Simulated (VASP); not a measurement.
# NbN in VASP: further runs, part 2 of 2

VASP 6.6.1. The steps go on from the part before.

**3. Single point, PBE**

INCAR reads:

```
SYSTEM = NbN
ALGO     = Normal         ! electronic algorithm
DIPOL    = 0.5 0.5 0.232
EDIFF    = 1E-7           ! SCF threshold, eV
ENCUT    = 520            ! plane-wave cutoff, eV
GGA      = PE             ! functional
IDIPOL   = 3            
ISIF     = 2              ! what is computed and relaxed
ISMEAR   = 0              ! smearing method
LASPH    = .True.         ! aspherical terms in the spheres
LCHARG   = .True.         ! write CHGCAR
LDIPOL   = .True.       
LELF     = .True.         ! ELF
LREAL    = Auto         
LUSENCCL = .False.      
LVACPOTAV= .True.       
LVHAR    = .True.       
LWAVE    = .False.        ! write WAVECAR
NBANDS   = 216            ! bands
NELM     = 100            ! most SCF steps
PREC     = Accurate       ! precision mode
SIGMA    = 0.1            ! smearing width, eV
```

KPOINTS reads:

```
k-points
0
Gamma
  3 8 1
  0 0 0
```

POSCAR reads:

```
NbN
1.0
   13.2646291963      0.0000000000      0.0000000000
    0.0000000000      4.4215430654      0.0000000000
    0.0000000000      0.0000000000     18.6323145981
Nb N
21 21
Direct
    0.1666666667      0.0000000000      0.0805052959
    0.1666666667      0.5000000000      0.1939846716
    0.0015045968      0.0000000000      0.1933942520
    0.0000000000      0.5000000000      0.0805052959
    0.5000000000      0.0000000000      0.0805052959
    0.4974115397      0.5000000000      0.1985217435
    0.3318287366      0.0000000000      0.1933942520
    0.3333333333      0.5000000000      0.0805052959
    0.8333333333      0.0000000000      0.0805052959
    0.8359217937      0.5000000000      0.1985217435
    0.6666666667      0.0000000000      0.1991585787
    0.6666666667      0.5000000000      0.0805052959
    0.1666666667      0.0000000000      0.3190941703
   -0.0212080152      0.5000000000      0.3226934519
    0.5074307109      0.0000000000      0.3104251171
    0.3545413485      0.5000000000      0.3226934519
    0.8259026224      0.0000000000      0.3104251171
    0.6666666667      0.5000000000      0.3080188565
    0.1666666667      0.5000000000      0.4255369713
    0.0159686581      0.0000000000      0.4263074906
    0.3173646753      0.0000000000      0.4263074906
    0.0000000000      0.0000000000      0.0805052959
    0.0009495802      0.5000000000      0.1998525671
    0.1666666667      0.0000000000      0.1997047389
    0.1666666667      0.5000000000      0.0805052959
    0.3333333333      0.0000000000      0.0805052959
    0.3323837532      0.5000000000      0.1998525671
    0.4987845554      0.0000000000      0.1954182435
    0.5000000000      0.5000000000      0.0805052959
    0.6666666667      0.0000000000      0.0805052959
    0.6666666667      0.5000000000      0.1947881433
    0.8345487779      0.0000000000      0.1954182435
    0.8333333333      0.5000000000      0.0805052959
   -0.0013466082      0.0000000000      0.3162016816
    0.1666666667      0.5000000000      0.3166689308
    0.3346799416      0.0000000000      0.3162016816
    0.5098910054      0.5000000000      0.3248677858
    0.6666666667      0.0000000000      0.3271544974
    0.8234423280      0.5000000000      0.3248677858
    0.0051617395      0.5000000000      0.4373142824
    0.1666666667      0.0000000000      0.4482886213
    0.3281715938      0.5000000000      0.4373142824
```

Potentials or basis: VASP PAW PBE potentials, release 64 (Nb_sv, N).

Launch:

```
cat potpaw_PBE.64/Nb_sv/POTCAR potpaw_PBE.64/N/POTCAR > POTCAR
mpirun -np 1 vasp_std > vasp.out
```

OUTCAR:

```text
SYSTEM = NbN
   EDIFF = 1E-7
   ENCUT = 520
   GGA = PE
   ISIF = 2
   ISMEAR = 0
   LASPH = .True.
   LREAL = Auto
   NELM = 100
   PREC = Accurate

 ion  position               nearest neighbor table
   1  0.167  0.000  0.081-  26 2.21  25 2.21  25 2.21  22 2.21  24 2.22   7 3.04   3 3.04
   2  0.167  0.500  0.194-  25 2.11  27 2.20  23 2.20  24 2.21  24 2.21  35 2.29
   3  0.002  0.000  0.193-  22 2.10  24 2.19  23 2.21  23 2.21  32 2.21  34 2.29   1 3.04
   4  0.000  0.500  0.081-  22 2.21  22 2.21  33 2.21  25 2.21  23 2.22
   5  0.500  0.000  0.081-  28 2.14  29 2.21  29 2.21  30 2.21  26 2.21
   6  0.497  0.500  0.199-  27 2.19  29 2.20  28 2.21  28 2.21  31 2.25  37 2.36  16 2.99  18 3.03
                            15 3.04  15 3.04
   7  0.332  0.000  0.193-  26 2.10  24 2.19  27 2.21  27 2.21  28 2.21  36 2.29   1 3.04
   8  0.333  0.500  0.081-  25 2.21  26 2.21  26 2.21  29 2.21  27 2.22
   9  0.833  0.000  0.081-  32 2.14  30 2.21  33 2.21  33 2.21  22 2.21
  10  0.836  0.500  0.199-  23 2.19  33 2.20  32 2.21  32 2.21  31 2.25  39 2.36  14 2.99  18 3.03
                            17 3.04  17 3.04
  11  0.667  0.000  0.199-  30 2.21  31 2.21  31 2.21  32 2.23  28 2.23  38 2.38  17 2.96  15 2.96
                            18 3.00  18 3.00
  12  0.667  0.500  0.081-  31 2.13  33 2.21  30 2.21  30 2.21  29 2.21
  13  0.167  0.000  0.319-  35 2.21  35 2.21  24 2.22  36 2.23  34 2.23  41 2.41  21 2.83  20 2.83
                            19 2.97  19 2.97
[... 23 lines left out ...]
  29  0.500  0.500  0.081-   6 2.20   5 2.21   5 2.21  12 2.21   8 2.21
  30  0.667  0.000  0.081-   9 2.21  12 2.21  12 2.21   5 2.21  11 2.21
  31  0.667  0.500  0.195-  18 2.11  12 2.13  11 2.21  11 2.21   6 2.25  10 2.25
  32  0.835  0.000  0.195-   9 2.14  17 2.15  10 2.21  10 2.21   3 2.21  11 2.23
  33  0.833  0.500  0.081-  10 2.20  12 2.21   9 2.21   9 2.21   4 2.21
  34  0.999  0.000  0.316-  20 2.06  13 2.23  14 2.23  14 2.23   3 2.29  17 2.29
  35  0.167  0.500  0.317-  19 2.03  13 2.21  13 2.21   2 2.29
  36  0.335  0.000  0.316-  21 2.06  13 2.23  16 2.23  16 2.23   7 2.29  15 2.29
  37  0.510  0.500  0.325-  16 2.06  18 2.10  15 2.23  15 2.23   6 2.36
  38  0.667  0.000  0.327-  17 2.14  15 2.14  18 2.24  18 2.24  11 2.38
  39  0.823  0.500  0.325-  14 2.06  18 2.10  17 2.23  17 2.23  10 2.36
  40  0.005  0.500  0.437-  19 2.15  14 2.16  20 2.22  20 2.22
  41  0.167  0.000  0.448-  21 2.04  20 2.04  19 2.25  19 2.25  13 2.41
  42  0.328  0.500  0.437-  19 2.15  16 2.16  21 2.22  21 2.22
[... 245 lines left out ...]

 number of electron     378.0000013 magnetization

 dipolmoment           0.000000      0.000000     -0.013981 electrons x Angstroem

 Free energy of the ion-electron system (eV)
  ---------------------------------------------------
  ext. energy  EPLUGINS =         0.00000000
  ---------------------------------------------------
  free energy    TOTEN  =      -420.32342593 eV

  energy without entropy =     -420.19910650  energy(sigma->0) =     -420.26126621

 E-fermi :   3.6703     XC(G=0):  -6.6403

 val. band max:        3.6593736444   @ k =   0.0000   0.5000   0.0000
 cond. band min:       3.6731974181   @ k =   0.3333   0.5000   0.0000
 fundamental gap:      0.0138237737
 Fermi energy:         3.6702992703

 k-point     1 :       0.0000    0.0000    0.0000
  band No.  band energies     occupation
      1     -52.6765      2.00000
      2     -52.6097      2.00000
      3     -52.6070      2.00000
      4     -52.5847      2.00000
      5     -52.5315      2.00000
      6     -52.5127      2.00000
[... 2029 lines left out ...]
    200       4.6009      0.00000
    201       4.7400      0.00000
 [bands above 201 left out]

------------------------ aborting loop because EDIFF is reached ----------------------------------------

  FORCE on cell =-STRESS in cart. coord.  units (eV):
  Direction    XX          YY          ZZ          XY          YZ          ZX
  --------------------------------------------------------------------------------------
  -------------------------------------------------------------------------------------
  Total      -24.1499338    -51.1020809     -1.2780128      0.0000000      0.0000000      0.0000000
  in kB      -35.4071316    -74.9226942     -1.8737430      0.0000000      0.0000000      0.0000000
  external PRESSURE =     -37.4011896 kB  Pullay stress =       0.0000000 kB

 VOLUME and BASIS-vectors are now :
 -----------------------------------------------------------------------------
  energy-cutoff  :      520.00
  volume of cell :     1092.79
      direct lattice vectors                 reciprocal lattice vectors
    13.264629196  0.000000000  0.000000000     0.075388462  0.000000000  0.000000000
     0.000000000  4.421543065  0.000000000     0.000000000  0.226165387  0.000000000
     0.000000000  0.000000000 18.632314598     0.000000000  0.000000000  0.053670197

 POSITION                                       TOTAL-FORCE (eV/Angst)
 -----------------------------------------------------------------------------------
      2.21077      0.00000      1.50000        -0.000000      0.000000      2.041819
      2.21077      2.21077      3.61438        -0.000000      0.000000     -0.005906
      0.01996      0.00000      3.60338         0.001259      0.000000     -0.007843
      0.00000      2.21077      1.50000        -0.129768      0.000000      1.996207
      6.63231      0.00000      1.50000        -0.006117      0.000000      1.336070
      6.59798      2.21077      3.69892        -0.004512      0.000000     -0.008887
[... 34 lines left out ...]
      2.21077      0.00000      8.35265        -0.000000      0.000000     -0.015572
      4.35307      2.21077      8.14818         0.004606      0.000000     -0.008548
 -----------------------------------------------------------------------------------
    total drift:                                0.000039     -0.000000      0.006364

  FREE ENERGIE OF THE ION-ELECTRON SYSTEM (eV)
  ---------------------------------------------------
  free  energy   TOTEN  =      -420.3234259290 eV

  energy  without entropy=     -420.1991064966  energy(sigma->0) =     -420.26126621

 vacuum level on the upper side and lower side of the slab         6.986         7.020
```

It took 15 min on 1 × NVIDIA H100 80GB with 1 thread of Intel Xeon Platinum 8481C at 2.70GHz (Sapphire Rapids), shared host; peak memory 2.6 GiB.

What came out:

| Property | Result |
| --- | --- |
| Free energy | -420.3234 eV |
| Largest force | 2.042 eV/Å |
| Band gap on the k mesh | zero (bands 189 and 190 overlap by 0.95 eV) |

Forces in eV/Å, atoms in the order of the input:
```
Nb   0.000  0.000  2.042
Nb   0.000  0.000 -0.006
Nb   0.001  0.000 -0.008
Nb  -0.130  0.000  1.996
Nb  -0.006  0.000  1.336
Nb  -0.005  0.000 -0.009
Nb  -0.001  0.000 -0.008
Nb   0.130  0.000  1.996
Nb   0.006  0.000  1.336
Nb   0.005  0.000 -0.009
Nb   0.000  0.000 -0.017
Nb   0.000  0.000  1.081
Nb   0.000  0.000 -0.002
Nb  -0.019  0.000  0.011
Nb  -0.002  0.000 -0.012
Nb   0.019  0.000  0.011
Nb   0.002  0.000 -0.012
Nb   0.000  0.000 -0.002
Nb   0.000  0.000 -0.016
Nb   0.016  0.000 -0.006
Nb  -0.016  0.000 -0.006
N   -0.124  0.000 -1.959
N    0.000  0.000 -0.006
N    0.000  0.000 -0.004
N    0.000  0.000 -1.921
N    0.124  0.000 -1.959
N    0.000  0.000 -0.006
N    0.003  0.000 -0.003
N   -0.005  0.000 -1.307
N    0.000  0.000 -1.167
N    0.000  0.000  0.002
N   -0.003  0.000 -0.003
N    0.005  0.000 -1.307
N   -0.002  0.000  0.011
N    0.000  0.000  0.005
N    0.002  0.000  0.011
N   -0.004  0.000 -0.020
N    0.000  0.000 -0.014
N    0.004  0.000 -0.020
N   -0.005  0.000 -0.009
N    0.000  0.000 -0.016
N    0.005  0.000 -0.009
```
